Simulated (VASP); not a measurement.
Write the native input for VASP 6.6.1 that does the following.

```yaml
Task: single point
Functional: PBEsol
Potentials_or_basis: VASP PAW PBE potentials, release 64 (Co)
Cutoff: 520 eV
k_mesh: 26 × 26 × 26
Occupations: fermi-dirac, width 0.1 eV
Spin: no spin polarisation
Dipole_correction: no
Further_INCAR_settings: ALGO = Normal; EDIFF = 1e-06; NBANDS = 10
```

The structure of Co lies in POSCAR:

```
Co
1.0
   -1.3632266510      1.3632266510      1.3632266510
    1.3632266510     -1.3632266510      1.3632266510
    1.3632266510      1.3632266510     -1.3632266510
Co
1
Direct
    0.0000000000      0.0000000000      0.0000000000
```

One way to write it, as run:

INCAR

```
PREC = Accurate
ENCUT = 520
EDIFF = 1E-6
ISMEAR = -1
SIGMA = 0.1
LREAL = F
LASPH = T
NELM = 60
ALGO = Normal
ISIF = 2
LWAVE = F
LCHARG = F
GGA = PS
NBANDS = 10
```

KPOINTS

```
regular mesh
0
Gamma
  26 26 26
```

Potentials or basis: VASP PAW PBE potentials, release 64 (Co).

Run with:

```bash
$ cat potpaw_PBE.64/Co/POTCAR > POTCAR
$ mpirun -np 1 vasp_std > vasp.out
```

It gave:

```yaml
Pressure: -1.0 GPa
```

Caveat: the PAW data sets were made with another functional, which shifts forces and pressure a little; the run has no spin polarisation.

Wall time 45 s on 1 thread of AMD EPYC 7R43 64-Core Processor (Zen 3), on a shared host, peak memory 0.13 GiB.
